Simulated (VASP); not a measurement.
# FeO (Fm-3m) in VASP: single point with PBE+D4

Aim: the single point of FeO with PBE+D4.

All numbers are computed with VASP 6.6.1; they aren't measurements. Logs are shortened: lines on timing, memory, paths and dates and some standing lists are left out, and cuts for length are marked.

## (1) The cell of the first run

Symmetry: Fm-3m, No. 225, cubic system. The conventional cell has a = 4.311 Å, b = 4.311 Å, c = 4.311 Å, α = 90.00°, β = 90.00°, γ = 90.00°. Within 2.9 Å of Fe (site symmetry m-3m) lie 6 O at 2.16 Å. Within 2.9 Å of O (site symmetry m-3m) lie 6 Fe at 2.16 Å.

## (2) Single point, PBE+D4, collinear spin, ferromagnetic start

Input file INCAR:

```
ALGO     = Normal         # electronic algorithm
EDIFF    = 1E-6           # SCF threshold, eV
ENCUT    = 600            # plane-wave cutoff, eV
GGA      = PE             # functional
GGA_COMPAT= F            
ISIF     = 2              # what is computed and relaxed
ISMEAR   = 1              # smearing method
ISPIN    = 2              # spin polarisation
IVDW     = 13             # dispersion correction
LASPH    = T              # aspherical terms in the spheres
LCHARG   = F              # write CHGCAR
LMAXMIX  = 4              # l up to which the mixer works
LORBIT   = 11             # projections on sites
LREAL    = F              # projectors in reciprocal space
LWAVE    = F              # write WAVECAR
MAGMOM   = 3.5 0          # initial moments
NBANDS   = 18             # bands
NELM     = 200            # most SCF steps
PREC     = Accurate       # precision mode
SIGMA    = 0.02           # smearing width, eV
```

Input file KPOINTS:

```
k-points
0
Gamma
  9 9 9
```

Input file POSCAR:

```
FeO
1.0
    0.0000000000      2.1554000000      2.1554000000
    2.1554000000      0.0000000000      2.1554000000
    2.1554000000      2.1554000000      0.0000000000
Fe O
1 1
Direct
    0.0000000000      0.0000000000      0.0000000000
    0.5000000000      0.5000000000      0.5000000000
```

Potentials or basis: VASP PAW PBE potentials, release 64 (Fe, O).

On the command line:

```bash
$ cat potpaw_PBE.64/Fe/POTCAR potpaw_PBE.64/O/POTCAR > POTCAR
$ mpirun -np 1 vasp_std > vasp.out
```

OUTCAR:

```text
EDIFF = 1E-6
   ENCUT = 600
   GGA = PE
   ISIF = 2
   ISMEAR = 1
   ISPIN = 2
   IVDW = 13
   LASPH = T
   LORBIT = 11
   LREAL = F
   NELM = 200
   PREC = Accurate

 ion  position               nearest neighbor table
   1  0.000  0.000  0.000-   2 2.16   2 2.16   2 2.16   2 2.16   2 2.16   2 2.16
   2  0.500  0.500  0.500-   1 2.16   1 2.16   1 2.16   1 2.16   1 2.16   1 2.16

  LATTYP: Found a face centered cubic cell.
 ALAT       =     4.3108000000

  Lattice vectors:

 A1 = (   0.0000000000,   2.1554000000,   2.1554000000)
 A2 = (   2.1554000000,   0.0000000000,   2.1554000000)
 A3 = (   2.1554000000,   2.1554000000,   0.0000000000)

Analysis of symmetry for initial positions (statically):
=====================================================================
 Subroutine PRICEL returns:
 Original cell was already a primitive cell.

 Routine SETGRP: Setting up the symmetry group for a
 face centered cubic supercell.

 Subroutine GETGRP returns: Found 48 space group operations
 (whereof 48 operations were pure point group operations)
 out of a pool of 48 trial point group operations.

The static configuration has the point symmetry O_h .

Analysis of symmetry for dynamics (positions and initial velocities):
=====================================================================
 Subroutine PRICEL returns:
 Original cell was already a primitive cell.

 Routine SETGRP: Setting up the symmetry group for a
 face centered cubic supercell.

 Subroutine GETGRP returns: Found 48 space group operations
 (whereof 48 operations were pure point group operations)
 out of a pool of 48 trial point group operations.

The dynamic configuration has the point symmetry O_h .

Analysis of structural, dynamic, and magnetic symmetry:
=====================================================================
 Subroutine PRICEL returns:
 Original cell was already a primitive cell.

 Routine SETGRP: Setting up the symmetry group for a
 face centered cubic supercell.

 Subroutine GETGRP returns: Found 48 space group operations
 (whereof 48 operations were pure point group operations)
 out of a pool of 48 trial point group operations.

The overall configuration has the point symmetry O_h .

 Subroutine INISYM returns: Found 48 space group operations
 (whereof 48 operations are pure point group operations),
 and found     1 'primitive' translations

----------------------------------------------------------------------------------------

                                     Primitive cell

  volume of cell :      20.0269

  direct lattice vectors                    reciprocal lattice vectors
     0.000000000  2.155400000  2.155400000    -0.231975503  0.231975503  0.231975503
     2.155400000  0.000000000  2.155400000     0.231975503 -0.231975503  0.231975503
     2.155400000  2.155400000  0.000000000     0.231975503  0.231975503 -0.231975503

  length of vectors
     3.048195912  3.048195912  3.048195912     0.401793358  0.401793358  0.401793358

  position of ions in fractional coordinates (direct lattice)
     0.000000000  0.000000000  0.000000000
     0.500000000  0.500000000  0.500000000

  ion indices of the primitive-cell ions
   primitive index   ion index
                 1           1
                 2           2

----------------------------------------------------------------------------------------

 KPOINTS: k-points

Automatic generation of k-mesh.
 Grid dimensions read from file:
 generate k-points for:    9    9    9

 Generating k-lattice:

  Cartesian coordinates                     Fractional coordinates (reciprocal lattice)
    -0.025775056  0.025775056  0.025775056     0.111111111  0.000000000  0.000000000
     0.025775056 -0.025775056  0.025775056     0.000000000  0.111111111  0.000000000
     0.025775056  0.025775056 -0.025775056     0.000000000  0.000000000  0.111111111

  Length of vectors
     0.044643706  0.044643706  0.044643706

  Shift w.r.t. Gamma in fractional coordinates (k-lattice)
     0.000000000  0.000000000  0.000000000

 Subroutine IBZKPT returns following result:
 ===========================================

 Found     35 irreducible k-points:

 Following reciprocal coordinates:
            Coordinates               Weight
  0.000000  0.000000  0.000000      1.000000
  0.111111  0.000000  0.000000      8.000000
  0.222222  0.000000  0.000000      8.000000
  0.333333  0.000000  0.000000      8.000000
  0.444444  0.000000  0.000000      8.000000
  0.111111  0.111111  0.000000      6.000000
[... 16 lines left out ...]
 -0.333333  0.333333  0.000000     12.000000
  0.444444  0.444444  0.000000      6.000000
 [... further k-points ...]
   k-points           NKPTS =     35   k-points in BZ     NKDIM =     35   number of bands    NBANDS=     18
   number of dos      NEDOS =    301   number of ions     NIONS =      2
   total plane-waves  NPLWV =  13824
   dimension x,y,z NGX =    24 NGY =   24 NGZ =   24
   dimension x,y,z NGXF=    48 NGYF=   48 NGZF=   48
   ions per type =               1   1
   NGX,Y,Z   is equivalent  to a cutoff of  13.09, 13.09, 13.09 a.u.
   NGXF,Y,Z  is equivalent  to a cutoff of  26.18, 26.18, 26.18 a.u.
 SYSTEM =  unknown system
   PREC   = accura    normal or accurate (medium, high low for compatibility)
   ISTART =      0    job   : 0-new  1-cont  2-samecut
   ICHARG =      2    charge: 1-file 2-atom 10-const
   ISPIN  =      2    spin polarized calculation?
   LNONCOLLINEAR =      F non collinear calculations
   LSORBIT =      F    spin-orbit coupling
   LASPH  =      T    aspherical Exc in radial PAW
   ENCUT  =  600.0 eV  44.10 Ry    6.64 a.u.   6.09  6.09  6.09*2*pi/ulx,y,z
   NELM   =    200;   NELMIN=  2; NELMDL= -5     # of ELM steps
   EDIFF  = 0.1E-05   stopping-criterion for ELM
   LREAL  =      F    real-space projection
   EDIFFG = 0.1E-04   stopping-criterion for IOM
   NSW    =      0    number of steps for IOM
   IBRION =     -1    ionic relax: 0-MD 1-quasi-New 2-CG
   NFREE  =      0    steps in history (QN), initial steepest desc. (CG)
   ISIF   =      2    stress and relaxation
   ISYM   =      2    0-nonsym 1-usesym 2-fastsym
   POTIM  = 0.5000    time-step for ionic-motion
   TEBEG  =    0.0;   TEEND  =   0.0 temperature during run
   PSTRESS=    0.0 pullay stress
   NELECT =      14.0000    total number of electrons
   NUPDOWN=      -1.0000    fix difference up-down
   EMIN   =  10.00;   EMAX   =-10.00  energy-range for DOS
   EFERMI =   0.00;   METHOD = LEGACY
   ISMEAR =     1;   SIGMA  =   0.02  broadening in eV -4-tet -1-fermi 0-gaus
   EFERMI_NEDOS =   21; number of points for ismear=-14 and -15
   IALGO  =     38    algorithm
   IMIX   =      4    mixing-type and parameters
     AMIX     =   0.40;   BMIX     =  1.00
     AMIX_MAG =   1.60;   BMIX_MAG =  1.00
  volume/ion in A,a.u.               =      10.01        67.57
  Fermi-wavevector in a.u.,A,eV,Ry     =   1.452935  2.745650 28.722187  2.111021
  Thomas-Fermi vector in A             =   2.570260
   LORBIT       =     11    0 simple, 1 ext, 2 COOP (PROOUT), +10 PAW based schemes
   GGA     = PE    functional components
   LHFCALC =     F    Hartree Fock is set to
   AEXX    =    0.0000 exact exchange contribution
   IVDW    =    13    specifies the selected vdW correction
   LEPSILON=     F    determine dielectric tensor
   LRPA    =     F    only Hartree local field effects (RPA)
 spin polarized calculation
 Methfessel and Paxton  Order N= 1 SIGMA  =   0.02
  energy-cutoff  :      600.00
  volume of cell :       20.03
 maximum number of plane-waves:       680
   NGX = 13   NGY = 13   NGZ = 13

 number of electron      13.9999999 magnetization       3.9996699

 Free energy of the ion-electron system (eV)
  ---------------------------------------------------
  ext. energy  EPLUGINS =         0.00000000
  ---------------------------------------------------
  free energy    TOTEN  =       -14.93199638 eV

  energy without entropy =      -14.93169613  energy(sigma->0) =      -14.93189629

 E-fermi :   6.1529     XC(G=0): -12.1637

 val. band max:        6.1508385277   @ k =   0.2222   0.1111   0.0000
 cond. band min:       6.1550789995   @ k =  -0.4444   0.2222   0.1111
 fundamental gap:      0.0042404719
 Fermi energy:         6.1528763898

 spin component 1

 k-point     1 :       0.0000    0.0000    0.0000
  band No.  band energies     occupation
      1     -14.5213      1.00000
      2       2.3263      1.00000
      3       2.3263      1.00000
      4       2.3263      1.00000
      5       2.4036      1.00000
      6       2.4036      1.00000
[... 10 lines left out ...]
     17      26.8350      0.00000
     18      29.9573      0.00000
[... 463 lines left out ...]
 k-point    24 :       0.4444    0.4444    0.0000
  band No.  band energies     occupation
      1     -13.4104      1.00000
      2      -1.2101      1.00000
      3       1.2269      1.00000
      4       1.2269      1.00000
      5       1.4455      1.00000
      6       2.8962      1.00000
[... 10 lines left out ...]
     17      36.0493      0.00000
     18      36.0493      0.00000

 [... further k-points ...]

 spin component 2

 k-point     1 :       0.0000    0.0000    0.0000
  band No.  band energies     occupation
      1     -13.9889      1.00000
      2       2.9616      1.00000
      3       2.9616      1.00000
      4       2.9616      1.00000
      5       5.4657      1.00000
      6       5.4659      1.00000
[... 10 lines left out ...]
     17      28.4254      0.00000
     18      31.0359      0.00000
[... 463 lines left out ...]
 k-point    24 :       0.4444    0.4444    0.0000
  band No.  band energies     occupation
      1     -12.8217      1.00000
      2      -0.6811      1.00000
      3       1.7993      1.00000
      4       1.7993      1.00000
      5       4.1296      1.00000
      6       6.9166      0.00000
[... 10 lines left out ...]
     17      36.2091      0.00000
     18      36.2091      0.00000

 [... further k-points ...]

------------------------ aborting loop because EDIFF is reached ----------------------------------------

  DFT-D4 for vdW energy calculation

  Edisp (eV):   -0.67177

  FORCE on cell =-STRESS in cart. coord.  units (eV):
  Direction    XX          YY          ZZ          XY          YZ          ZX
  --------------------------------------------------------------------------------------
  -------------------------------------------------------------------------------------
  Total      -0.60279    -0.60279    -0.60279     0.00000     0.00000     0.00000
  in kB     -48.22423   -48.22423   -48.22423     0.00000     0.00000     0.00000
  external pressure =      -48.22 kB  Pullay stress =        0.00 kB

 VOLUME and BASIS-vectors are now :
 -----------------------------------------------------------------------------
  energy-cutoff  :      600.00
  volume of cell :       20.03
      direct lattice vectors                 reciprocal lattice vectors
     0.000000000  2.155400000  2.155400000    -0.231975503  0.231975503  0.231975503
     2.155400000  0.000000000  2.155400000     0.231975503 -0.231975503  0.231975503
     2.155400000  2.155400000  0.000000000     0.231975503  0.231975503 -0.231975503

 POSITION                                       TOTAL-FORCE (eV/Angst)
 -----------------------------------------------------------------------------------
      0.00000      0.00000      0.00000        -0.000000      0.000000      0.000000
      2.15540      2.15540      2.15540         0.000000     -0.000000     -0.000000
 -----------------------------------------------------------------------------------
    total drift:                                0.000000     -0.000000      0.000000

  FREE ENERGIE OF THE ION-ELECTRON SYSTEM (eV)
  ---------------------------------------------------
  free  energy   TOTEN  =       -15.6037628268 eV

  energy  without entropy=      -15.6034625795  energy(sigma->0) =      -15.60366274

 total charge

# of ion       s       p       d       tot
------------------------------------------
    1        0.287   0.358   6.086   6.731
    2        1.553   3.439   0.000   4.992
--------------------------------------------------
tot          1.840   3.797   6.086  11.724

 magnetization (x)

# of ion       s       p       d       tot
------------------------------------------
    1        0.027   0.021   3.571   3.619
    2        0.030   0.272   0.000   0.302
--------------------------------------------------
tot          0.057   0.293   3.571   3.920
```

Wall time 22 s (1 thread of Intel Xeon 8481C, shared host); peak memory 0.16 GiB.

What came out:

- Free energy: -15.6038 eV
- Pressure: -4.8 GPa
- Band gap on the k mesh: zero (filled and empty bands overlap)
- Net moment: 4.00 μB per cell
- Site moments: Fe +3.62; O +0.30 μB
- Valence electrons inside the program's atomic spheres: Fe 6.73; O 4.99
- Dispersion energy per atom: -0.336 eV

Caveat: the cell stands under tension; a cell with one magnetic atom can't hold antiferromagnetic order, which such compounds often take; semilocal functionals often make such compounds metallic where correlation or magnetic order opens a gap, which also shifts bond lengths. With open d or f shells a metallic result of PBE can be an artefact of self-interaction; +U or a hybrid may open a gap.
